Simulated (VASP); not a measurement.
# TiNiS2 (Pm) in VASP: single point with PBE

Aim: the single point of TiNiS2 with PBE.

Everything below comes from runs of VASP 6.6.1. Logs are shortened: lines on timing, memory, paths and dates and some standing lists are left out, and cuts for length are marked.

## Step 1: The cell of the first run

Symmetry: Pm, No. 6, monoclinic system. The conventional cell has a = 5.982 Å, b = 3.327 Å, c = 6.257 Å, α = 90.00°, β = 101.68°, γ = 90.00°. Ti (site symmetry m) has 6 S at 2.44 to 2.57 Å and 1 Ni at 2.72 Å and 6 Ti at 3.33 to 3.50 Å within 3.5 Å. Ti (site symmetry m) has 6 S at 2.44 to 2.48 Å and 2 Ni at 2.87 to 3.47 Å and 6 Ti at 3.33 to 3.50 Å within 3.5 Å. Ni (site symmetry m) has 4 S at 2.17 to 2.24 Å and 2 Ni at 2.56 Å and 1 Ti at 2.72 Å within 2.9 Å. Within 2.9 Å of Ni (site symmetry m) lie 5 S at 2.21 to 2.43 Å and 2 Ni at 2.56 Å and 1 Ti at 2.87 Å. S (site symmetry m) has 2 Ni at 2.24 Å and 3 Ti at 2.45 to 2.48 Å and 1 S at 3.03 Å within 3.1 Å. Within 3.0 Å of S (site symmetry m) lie 3 Ni at 2.24 to 2.43 Å and 3 Ti at 2.48 to 2.57 Å and 1 S at 2.98 Å. Within 2.9 Å of S (site symmetry m) lie 1 Ni at 2.21 Å and 3 Ti at 2.44 Å. S (site symmetry m) has 3 Ni at 2.17 to 2.43 Å and 3 Ti at 2.44 to 2.47 Å and 1 S at 2.98 Å within 3.0 Å.

## Step 2: Single point, PBE, collinear spin, ferromagnetic start

The input, INCAR:

```
PREC = Accurate
ENCUT = 520
EDIFF = 1E-6
ISMEAR = 0
SIGMA = 0.1
LREAL = False
LASPH = True
NELM = 150
ALGO = Normal
ISIF = 2
LWAVE = False
LCHARG = False
ISPIN = 2
MAGMOM = 1 1 2 2 0 0 0 0
LORBIT = 11
LMAXMIX = 4
GGA = PE
NBANDS = 48
```

The input, KPOINTS:

```
regular mesh
0
Gamma
  4 6 4
```

The input, POSCAR:

```
TiNiS2
1.0
    5.9815344586      0.0000000000      0.0000000000
    0.0000000000      3.3265898377      0.0000000000
   -1.2665332885      0.0000000000      6.1274580600
Ti Ni S
2 2 4
Direct
    0.6574943914      0.5000000000      0.9892564453
    0.1764284220      0.0000000000      0.0113509357
    0.7590287687      0.5000000000      0.4335140094
    0.0882979867      0.0000000000      0.5426189321
    0.5563408007      0.0000000000      0.2481437443
    0.0474903703      0.5000000000      0.2537954927
    0.4328218260      0.0000000000      0.7535911938
    0.9487641010      0.5000000000      0.7677292468
```

Potentials or basis: VASP PAW PBE potentials, release 64 (Ti_sv, Ni, S).

Launch:

```
cat potpaw_PBE.64/Ti_sv/POTCAR potpaw_PBE.64/Ni/POTCAR potpaw_PBE.64/S/POTCAR > POTCAR
mpirun -np 1 vasp_std > vasp.out
```

OUTCAR:

```text
PREC = Accurate
   ENCUT = 520
   EDIFF = 1E-6
   ISMEAR = 0
   LREAL = False
   LASPH = True
   NELM = 150
   ISIF = 2
   ISPIN = 2
   LORBIT = 11
   GGA = PE

 ion  position               nearest neighbor table
   1  0.657  0.500  0.989-   8 2.44   7 2.44   7 2.44   5 2.48   5 2.48   6 2.57   3 2.72
   2  0.176  0.000  0.011-   7 2.44   5 2.45   8 2.47   8 2.47   6 2.48   6 2.48   4 2.87
   3  0.759  0.500  0.434-   8 2.17   5 2.24   5 2.24   6 2.24   4 2.56   4 2.56   1 2.72
   4  0.088  0.000  0.543-   7 2.21   6 2.43   6 2.43   8 2.43   8 2.43   3 2.56   3 2.56   2 2.87

   5  0.556  0.000  0.248-   3 2.24   3 2.24   2 2.45   1 2.48   1 2.48
   6  0.047  0.500  0.254-   3 2.24   4 2.43   4 2.43   2 2.48   2 2.48   1 2.57
   7  0.433  0.000  0.754-   4 2.21   1 2.44   1 2.44   2 2.44
   8  0.949  0.500  0.768-   3 2.17   4 2.43   4 2.43   1 2.44   2 2.47   2 2.47

  LATTYP: Found a simple monoclinic cell.
 ALAT       =     5.9815344586
 B/A-ratio  =     0.5561432206
 C/A-ratio  =     1.0460499808
 COS(beta)  =    -0.2024191347

  Lattice vectors:

 A1 = (   5.9815344586,   0.0000000000,   0.0000000000)
 A2 = (   0.0000000000,   3.3265898377,   0.0000000000)
 A3 = (  -1.2665332885,   0.0000000000,   6.1274580600)

Analysis of symmetry for initial positions (statically):
=====================================================================
 Subroutine PRICEL returns:
 Original cell was already a primitive cell.

 Routine SETGRP: Setting up the symmetry group for a
 simple monoclinic supercell.

 Subroutine GETGRP returns: Found  2 space group operations
 (whereof  2 operations were pure point group operations)
 out of a pool of  4 trial point group operations.

The static configuration has the point symmetry C_1h.

Analysis of symmetry for dynamics (positions and initial velocities):
=====================================================================
 Subroutine PRICEL returns:
 Original cell was already a primitive cell.

 Routine SETGRP: Setting up the symmetry group for a
 simple monoclinic supercell.

 Subroutine GETGRP returns: Found  2 space group operations
 (whereof  2 operations were pure point group operations)
 out of a pool of  4 trial point group operations.

The dynamic configuration has the point symmetry C_1h.

Analysis of structural, dynamic, and magnetic symmetry:
=====================================================================
 Subroutine PRICEL returns:
 Original cell was already a primitive cell.

 Routine SETGRP: Setting up the symmetry group for a
 simple monoclinic supercell.

 Subroutine GETGRP returns: Found  2 space group operations
 (whereof  2 operations were pure point group operations)
 out of a pool of  4 trial point group operations.

The overall configuration has the point symmetry C_1h.

 Subroutine INISYM returns: Found  2 space group operations
 (whereof  2 operations are pure point group operations),
 and found     1 'primitive' translations

----------------------------------------------------------------------------------------

                                     Primitive cell

  volume of cell :     121.9248

  direct lattice vectors                    reciprocal lattice vectors
     5.981534459  0.000000000  0.000000000     0.167181182  0.000000000  0.034556015
     0.000000000  3.326589838  0.000000000     0.000000000  0.300608145  0.000000000
    -1.266533289  0.000000000  6.127458060     0.000000000  0.000000000  0.163199811

  length of vectors
     5.981534459  3.326589838  6.256984006     0.170715160  0.300608145  0.163199811

  position of ions in fractional coordinates (direct lattice)
     0.657494391  0.500000000  0.989256445
     0.176428422  0.000000000  0.011350936
     0.759028769  0.500000000  0.433514009
     0.088297987  0.000000000  0.542618932
     0.556340801  0.000000000  0.248143744
     0.047490370  0.500000000  0.253795493
     0.432821826  0.000000000  0.753591194
     0.948764101  0.500000000  0.767729247

  ion indices of the primitive-cell ions
   primitive index   ion index
                 1           1
                 2           2
                 3           3
                 4           4
                 5           5
                 6           6
                 7           7
[... 61 lines left out ...]
   NGX,Y,Z   is equivalent  to a cutoff of  13.34, 13.99, 12.75 a.u.
   NGXF,Y,Z  is equivalent  to a cutoff of  26.68, 27.99, 25.51 a.u.
 SYSTEM =  unknown system
   PREC   = accura    normal or accurate (medium, high low for compatibility)
   ISTART =      0    job   : 0-new  1-cont  2-samecut
   ICHARG =      2    charge: 1-file 2-atom 10-const
   ISPIN  =      2    spin polarized calculation?
   LNONCOLLINEAR =      F non collinear calculations
   LSORBIT =      F    spin-orbit coupling
   LASPH  =      T    aspherical Exc in radial PAW
   ENCUT  =  520.0 eV  38.22 Ry    6.18 a.u.  11.12  6.19 11.63*2*pi/ulx,y,z
   NELM   =    150;   NELMIN=  2; NELMDL= -5     # of ELM steps
   EDIFF  = 0.1E-05   stopping-criterion for ELM
   LREAL  =      F    real-space projection
   EDIFFG = 0.1E-04   stopping-criterion for IOM
   NSW    =      0    number of steps for IOM
   IBRION =     -1    ionic relax: 0-MD 1-quasi-New 2-CG
   NFREE  =      0    steps in history (QN), initial steepest desc. (CG)
   ISIF   =      2    stress and relaxation
   ISYM   =      2    0-nonsym 1-usesym 2-fastsym
   POTIM  = 0.5000    time-step for ionic-motion
   TEBEG  =    0.0;   TEEND  =   0.0 temperature during run
   PSTRESS=    0.0 pullay stress
   NELECT =      68.0000    total number of electrons
   NUPDOWN=      -1.0000    fix difference up-down
   EMIN   =  10.00;   EMAX   =-10.00  energy-range for DOS
   EFERMI =   0.00;   METHOD = LEGACY
   ISMEAR =     0;   SIGMA  =   0.10  broadening in eV -4-tet -1-fermi 0-gaus
   EFERMI_NEDOS =   21; number of points for ismear=-14 and -15
   IALGO  =     38    algorithm
   IMIX   =      4    mixing-type and parameters
     AMIX     =   0.40;   BMIX     =  1.00
     AMIX_MAG =   1.60;   BMIX_MAG =  1.00
  volume/ion in A,a.u.               =      15.24       102.85
  Fermi-wavevector in a.u.,A,eV,Ry     =   1.347557  2.546513 24.706945  1.815909
  Thomas-Fermi vector in A             =   2.475298
   LORBIT       =     11    0 simple, 1 ext, 2 COOP (PROOUT), +10 PAW based schemes
   GGA     = PE    functional components
   LHFCALC =     F    Hartree Fock is set to
   AEXX    =    0.0000 exact exchange contribution
   IVDW    =     0    specifies the selected vdW correction
   LEPSILON=     F    determine dielectric tensor
   LRPA    =     F    only Hartree local field effects (RPA)
 spin polarized calculation
 Gauss-broadening in eV      SIGMA  =   0.10
  energy-cutoff  :      520.00
  volume of cell :      121.92
 maximum number of plane-waves:      3312
 NGX is ok and might be reduce to    48
   NGX = 23   NGY = 13   NGZ = 23

 number of electron      68.0000006 magnetization       0.0002780

 number of electron      68.0000006 magnetization      -0.0005383

 Free energy of the ion-electron system (eV)
  ---------------------------------------------------
  ext. energy  EPLUGINS =         0.00000000
  ---------------------------------------------------
  free energy    TOTEN  =       -50.44470548 eV

  energy without entropy =      -50.42514942  energy(sigma->0) =      -50.43492745

 E-fermi :   8.0552     XC(G=0): -11.2549

 val. band max:        8.0152031545   @ k =   0.0000   0.0000   0.5000
 cond. band min:       8.0557535582   @ k =   0.5000   0.1667  -0.0000
 fundamental gap:      0.0405504038
 Fermi energy:         8.0552157738

 spin component 1

 k-point     1 :       0.0000    0.0000    0.0000
  band No.  band energies     occupation
      1     -49.2578      1.00000
      2     -49.1709      1.00000
      3     -25.5882      1.00000
      4     -25.5666      1.00000
      5     -25.4623      1.00000
      6     -25.4517      1.00000
[... 1165 lines left out ...]
     45      12.3848      0.00000
     46      13.4376      0.00000

 [... further k-points ...]

 spin component 2

 k-point     1 :       0.0000    0.0000    0.0000
  band No.  band energies     occupation
      1     -49.2588      1.00000
      2     -49.1717      1.00000
      3     -25.5891      1.00000
      4     -25.5675      1.00000
      5     -25.4633      1.00000
      6     -25.4525      1.00000
[... 1165 lines left out ...]
     45      12.3846      0.00000
     46      13.4374      0.00000

 [... further k-points ...]

 [bands above 46 left out]

------------------------ aborting loop because EDIFF is reached ----------------------------------------

  FORCE on cell =-STRESS in cart. coord.  units (eV):
  Direction    XX          YY          ZZ          XY          YZ          ZX
  --------------------------------------------------------------------------------------
  -------------------------------------------------------------------------------------
  Total       -0.0275891      0.0336684      0.0841106      0.0000000      0.0000000     -0.0805394
  in kB       -0.3625404      0.4424260      1.1052725      0.0000000      0.0000000     -1.0583442
  external PRESSURE =       0.3950527 kB  Pullay stress =       0.0000000 kB

 VOLUME and BASIS-vectors are now :
 -----------------------------------------------------------------------------
  energy-cutoff  :      520.00
  volume of cell :      121.92
      direct lattice vectors                 reciprocal lattice vectors
     5.981534459  0.000000000  0.000000000     0.167181182  0.000000000  0.034556015
     0.000000000  3.326589838  0.000000000     0.000000000  0.300608145  0.000000000
    -1.266533289  0.000000000  6.127458060     0.000000000  0.000000000  0.163199811

 POSITION                                       TOTAL-FORCE (eV/Angst)
 -----------------------------------------------------------------------------------
      2.67990      1.66329      6.06163        -0.022875      0.000000      0.013045
      1.04094      0.00000      0.06955         0.003031      0.000000     -0.011564
      3.99110      1.66329      2.65634        -0.002274      0.000000     -0.003323
     -0.15909      0.00000      3.32487         0.008720      0.000000      0.001692
      3.01349      0.00000      1.52049        -0.007538      0.000000      0.009243
     -0.03738      1.66329      1.55512         0.022231      0.000000     -0.014310
      1.63449      0.00000      4.61760         0.011718      0.000000     -0.011365
      4.70271      1.66329      4.70423        -0.013012      0.000000      0.016583
 -----------------------------------------------------------------------------------
    total drift:                                0.000322     -0.000000      0.000396

  FREE ENERGIE OF THE ION-ELECTRON SYSTEM (eV)
  ---------------------------------------------------
  free  energy   TOTEN  =       -50.4447054778 eV

  energy  without entropy=      -50.4251494185  energy(sigma->0) =      -50.43492745

 total charge

# of ion       s       p       d       tot
------------------------------------------
    1        2.162   6.145   1.938  10.245
    2        2.161   6.145   1.937  10.243
    3        0.426   0.531   8.497   9.454
    4        0.371   0.425   8.453   9.249
    5        1.325   2.405   0.000   3.729
    6        1.319   2.387   0.000   3.706
    7        1.335   2.403   0.000   3.738
    8        1.321   2.396   0.000   3.717
--------------------------------------------------
tot         10.419  22.837  20.826  54.082

 magnetization (x)

# of ion       s       p       d       tot
------------------------------------------
    1       -0.000  -0.000  -0.001  -0.001
    2       -0.000  -0.000  -0.001  -0.001
    3       -0.000  -0.000   0.000   0.000
    4       -0.000  -0.000   0.001   0.001
    5        0.000   0.000   0.000   0.000
    6        0.000   0.000   0.000   0.000
    7        0.000   0.000   0.000   0.000
    8        0.000   0.000   0.000   0.000
--------------------------------------------------
tot         -0.000   0.000  -0.000   0.000
```

Run time: 7.2 min. Hardware: 1 thread of Intel Xeon Platinum 8488C (Sapphire Rapids), shared host; peak memory 0.51 GiB.

Results:

```yaml
Free_energy: -50.4447 eV
Pressure: 0.0 GPa
Largest_force: 0.026 eV/Å
Band_gap_on_the_k_mesh: zero (filled and empty bands overlap)
Net_moment: 0.00 μB per cell
Valence_electrons_inside_the_program's_atomic_spheres: Ti 10.24; Ni 9.45, 9.25; S 3.73, 3.71, 3.74, 3.72
```

Forces on the atoms (eV/Å):
```
Ti  -0.023  0.000  0.013
Ti   0.003  0.000 -0.012
Ni  -0.002  0.000 -0.003
Ni   0.009  0.000  0.002
S   -0.008  0.000  0.009
S    0.022  0.000 -0.014
S    0.012  0.000 -0.011
S   -0.013  0.000  0.017
```

Stress tensor (GPa, compression positive):
```
-0.04  0.00 -0.11
 0.00  0.04  0.00
-0.11  0.00  0.11
```

Levels at points of the mesh, in eV from the Fermi level:
Spin up:
```csv
k point,band 32,band 33,band 34,band 35,band 36,band 37
"(0.00, 0.00, 0.00)",-0.63,-0.37,-0.31,0.13,0.70,1.73
"(0.50, 0.00, 0.00)",-0.59,-0.38,-0.37,0.09,0.64,1.59
"(0.00, 0.50, 0.00)",-0.90,-0.72,-0.14,0.44,0.47,1.38
"(0.50, 0.50, 0.00)",-0.74,-0.67,-0.25,0.38,0.50,1.77
"(0.00, 0.00, 0.50)",-0.80,-0.73,-0.09,-0.04,1.34,1.87
"(0.50, 0.00, 0.50)",-0.73,-0.47,-0.44,-0.14,0.40,1.86
"(0.00, 0.50, 0.50)",-0.89,-0.30,-0.30,0.23,0.24,1.49
"(0.50, 0.50, 0.50)",-0.77,-0.63,-0.51,0.13,0.54,1.66
```
Spin down:
| k point | band 30 | band 31 | band 32 | band 33 | band 34 | band 35 | band 36 | band 37 | band 38 | band 39 |
| --- | --- | --- | --- | --- | --- | --- | --- | --- | --- | --- |
| (0.00, 0.00, 0.00) | -0.99 | -0.80 | -0.63 | -0.37 | -0.31 | 0.13 | 0.70 | 1.73 | 1.94 | 2.01 |
| (0.50, 0.00, 0.00) | -0.96 | -0.76 | -0.59 | -0.38 | -0.37 | 0.09 | 0.64 | 1.59 | 1.68 | 1.86 |
| (0.00, 0.50, 0.00) | -1.14 | -0.94 | -0.90 | -0.72 | -0.14 | 0.44 | 0.47 | 1.38 | 1.83 | 2.06 |
| (0.50, 0.50, 0.00) | -1.08 | -0.98 | -0.74 | -0.67 | -0.25 | 0.38 | 0.50 | 1.77 | 1.93 | 1.99 |
| (0.00, 0.00, 0.50) | -1.17 | -0.96 | -0.80 | -0.73 | -0.09 | -0.04 | 1.34 | 1.87 | 1.91 | 1.99 |
| (0.50, 0.00, 0.50) | -1.11 | -1.06 | -0.73 | -0.47 | -0.44 | -0.14 | 0.39 | 1.86 | 1.89 | 2.10 |
| (0.00, 0.50, 0.50) | -1.12 | -0.90 | -0.88 | -0.30 | -0.30 | 0.23 | 0.24 | 1.49 | 1.88 | 2.00 |
| (0.50, 0.50, 0.50) | -1.00 | -0.94 | -0.77 | -0.63 | -0.51 | 0.13 | 0.54 | 1.65 | 1.78 | 2.05 |

Caveat: the moments typed at the start vanished in this run.

The gap in the log of VASP goes by the Fermi energy; the results here count the filled bands.